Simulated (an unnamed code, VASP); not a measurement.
Two plane-wave programs on CdTe

```
Cd Te
1.0
     0.05560    3.25220    3.25220
     3.25220    0.05560    3.25220
     3.25220    3.25220    0.05560
Cd Te
1 1
Direct
  0.00163 0.00163 0.00163
  0.24837 0.24837 0.24837
```

Change from the starting cell: strained cell.

Alike in both runs: task relaxation of the atoms; functional PBEsol; k mesh 6 × 6 × 6; occupations gaussian, width 0.02 eV; no spin polarisation.

|  | VASP | unnamed code |
| --- | --- | --- |
| version | VASP 6.6.1 | unnamed code |
| potentials or method | VASP PAW PBE potentials, release 64 (Cd, Te), cutoff 450 eV | scalar-relativistic, plane waves, PAW |
| valence electrons in the cell | 18 | 36 |

```tsv
	VASP	unnamed code	unnamed code less VASP
gap on the k mesh at the Fermi level, each at its own relaxed structure (eV)	0.65	0.65	-0.004
```

VASP's potentials were made for PBE, not for PBEsol, and the unnamed code warns of the same on its side. VASP's potentials hold 18 valence electrons a cell and the unnamed code's 36, so a difference there can come from the potentials and not from the codes. The unnamed code's warnings: stress scf threshold loose.

Spin-orbit coupling is off throughout.

Run times:

|  | VASP | unnamed code |
| --- | --- | --- |
| wall time | not given | 6.9 s |
| run on | 1 core | 4 threads |
| processor | Intel Xeon 8259CL | Intel Xeon Platinum 8375C (Ice Lake) |
| launch command | `mpirun -np 1 vasp_std > vasp.out` | `dft run input.yaml --threads 4 --pin off --max-ram 10240MiB --backend cpu --events-out ev --progress --plain --runs-dir out` |

Each time is that of a single run on a shared host, so it is rough. The unnamed code's time covers its whole relaxation, of 3 steps. The unnamed code was a development build. These times show the scale of the cost.
